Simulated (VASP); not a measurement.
# PbSe: single point with r2SCAN

The system is PbSe.

```
CELL_PARAMETERS angstrom
-0.16969 3.04256 3.04256
3.04256 -0.16969 3.04256
3.04256 3.04256 -0.16969
ATOMIC_POSITIONS crystal
Pb 0.00000 0.00000 0.00000
Se 0.50000 0.50000 0.50000
```

This cell differs from its parent crystal: epitaxial 111 strain +4.0%.

```
Program             : VASP 6.6.1
Task                : single point
Functional          : r2SCAN
Potentials or basis : VASP PAW PBE potentials, release 64 (Pb_d, Se)
Cutoff              : 520 eV
k mesh              : 8 × 8 × 8
Occupations         : fermi-dirac, width 0.02 eV
Spin                : no spin polarisation
```

| Item | Value |
| --- | --- |
| Pressure | -1.8 GPa |
| Band gap on the k mesh | 0.30 eV (least direct gap 0.71 eV) |

Stress tensor (GPa, compression positive):
```
-1.78  0.90  0.90
 0.90 -1.78  0.90
 0.90  0.90 -1.78
```

Levels at points of the mesh, in eV from the valence-band top:
```
           k point  band 6  band 7  band 8  band 9  band 10  band 11  band 12  band 13  band 14  band 15
(0.00, 0.00, 0.00)  -13.65   -6.57   -1.96   -1.96    -1.39     4.71     4.93     4.93     6.71     6.71
(0.50, 0.00, 0.00)  -12.72   -8.85   -1.43   -1.23     0.00     0.71     2.01     2.37     8.87     9.75
(0.50, 0.50, 0.00)  -12.39   -7.52   -4.66   -3.28    -2.76     4.27     5.36     5.70     6.28    11.45
(0.50, 0.50, 0.50)  -12.61   -8.52   -1.60   -1.60    -0.44     0.30     1.60     1.60     9.12    10.87
```

It took 100 s on 1 thread of Intel(R) Xeon(R) Platinum 8488C (Sapphire Rapids), on a shared host, peak memory 0.23 GiB.

Caveat: the cell differs from its parent crystal (epitaxial 111 strain +4.0%); the PAW data sets were made with another functional, which shifts forces and pressure a little; spin-orbit coupling is left out, which moves the levels of the heavy elements. A k mesh can miss the band edges.
